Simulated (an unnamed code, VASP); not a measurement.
## Two plane-wave programs on K

INCAR

```
SYSTEM = K
ALGO = Normal
EDIFF = 1E-8
ENCUT = 400
GGA = PS
GGA_COMPAT = .FALSE.
ISIF = 2
ISMEAR = -1
LASPH = .TRUE.
LCHARG = .FALSE.
LEFG = .TRUE.
LREAL = .FALSE.
LWAVE = .FALSE.
NBANDS = 10
NELM = 120
PREC = Accurate
SIGMA = 0.08
```

KPOINTS

```
k-points
0
G
  10 10 10
  0 0 0
```

POSCAR

```
K
1.0
   -2.6703600000      2.6703600000      2.6180000000
    2.6703600000     -2.6703600000      2.6180000000
    2.6703600000      2.6703600000     -2.6180000000
K
1
Direct
    0.0000000000      0.0000000000      0.0000000000
```

Input for the unnamed code:

```yaml
crystal:
  lattice:
    - [-2.67036, 2.67036, 2.618]
    - [2.67036, -2.67036, 2.618]
    - [2.67036, 2.67036, -2.618]
  atoms:
    - { symbol: K, position: [0.0, 0.0, 0.0] }
kpoints:
  mp_grid: { grid: [10, 10, 10] }
scf:
  occupations: { method: fermi_dirac, width: 0.08 }
hamiltonian:
  xc: pbesol
  pseudopotentials: { kind: paw }
output:
  forces: true
  stress: true
  eigenvalues: true
  efg: { contact_densities: true }
```

Change from the starting cell: equal xx and yy strain of +2 %, PAW files.

Alike in both runs: task electric field gradients; functional PBEsol; k mesh 10 × 10 × 10; occupations fermi-dirac, width 0.08 eV; no spin polarisation.

|  | VASP | unnamed code |
| --- | --- | --- |
| version | VASP 6.6.1 | unnamed code |
| potentials or method | VASP PAW PBE potentials, release 64 (K_sv) | PAW with the unnamed code's default frozen-core files, scalar-relativistic |
| plane-wave cutoff (eV) | 400 | 420 |
| valence electrons in the cell | 9 | 9 |

```tsv
	VASP	unnamed code	unnamed code less VASP
pressure (GPa)	-0.2	-0.2	+0.01
```

VASP's potentials were made for PBE, not for PBEsol. With one functional, cell and mesh, what is left measures potentials, basis and numerics.

How long it took:

- unnamed code: 3.1 s of wall time on 1 thread of an Arm Neoverse V2, started by `dft run input.yaml --threads 1 --pin off --max-ram 3072MiB --backend cpu --events-out ev --progress --plain --runs-dir out`.

Each run was timed once on a shared host, so it is rough. A time includes anything else that the run computed. The unnamed code was a development build. These times show the scale of the cost.
